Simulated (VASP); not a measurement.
CdAg:

```
Cd Ag
1.0
     3.38791    0.00000    0.00000
     0.00000    3.38791    0.00000
     0.00000    0.00000    3.38791
Cd Ag
1 1
Direct
  0.50000 0.50000 0.50000
  0.00000 0.00000 0.00000
```

| Item | Value |
| --- | --- |
| Program | VASP 6.6.1 |
| Task | relaxation of cell and atoms |
| Functional | PBE |
| Dispersion | D3(BJ) |
| Potentials or basis | VASP PAW PBE potentials, release 64 (Cd, Ag) |
| Cutoff | 600 eV |
| k mesh | 12 × 12 × 12 |
| Occupations | gaussian, width 0.1 eV |
| Spin | no spin polarisation |

At the start: pressure -4.0 GPa; volume 19.44 Å³/atom.

Question: How do energy, volume and symmetry change on relaxing?

Answer: Over 3 steps the energy falls by 13.0 meV/atom and the volume is 18.47 Å³/atom (-5.0 %); space group Pm-3m (No. 221, to 0.1 Å) before and after.

The path:
```tsv
step	energy change (eV)	largest force (eV/Å)	pressure (GPa)	volume (Å³)
1	0.0000	0.0000	-4.02	38.89
2	-0.0217	0.0000	1.91	36.20
3	-0.0260	0.0000	0.02	36.93
```

Final structure:
```cif
data_structure
_symmetry_space_group_name_H-M 'P 1'
_symmetry_Int_Tables_number 1
_cell_length_a 3.3302
_cell_length_b 3.3302
_cell_length_c 3.3302
_cell_angle_alpha 90.000
_cell_angle_beta 90.000
_cell_angle_gamma 90.000
_cell_volume 36.93
loop_
_atom_site_label
_atom_site_type_symbol
_atom_site_fract_x
_atom_site_fract_y
_atom_site_fract_z
_atom_site_occupancy
Cd1 Cd 0.50000 0.50000 0.50000 1
Ag1 Ag 0.00000 0.00000 0.00000 1
```

Cost: the PBE+D3(BJ) cell relaxation behind this (2 atoms in its input) took 66 s of wall time on one MPI rank of Intel Xeon Platinum 8488C (Sapphire Rapids). Launch command: `mpirun -np 1 vasp_std > vasp.out`. The host was shared, so the time is rough.
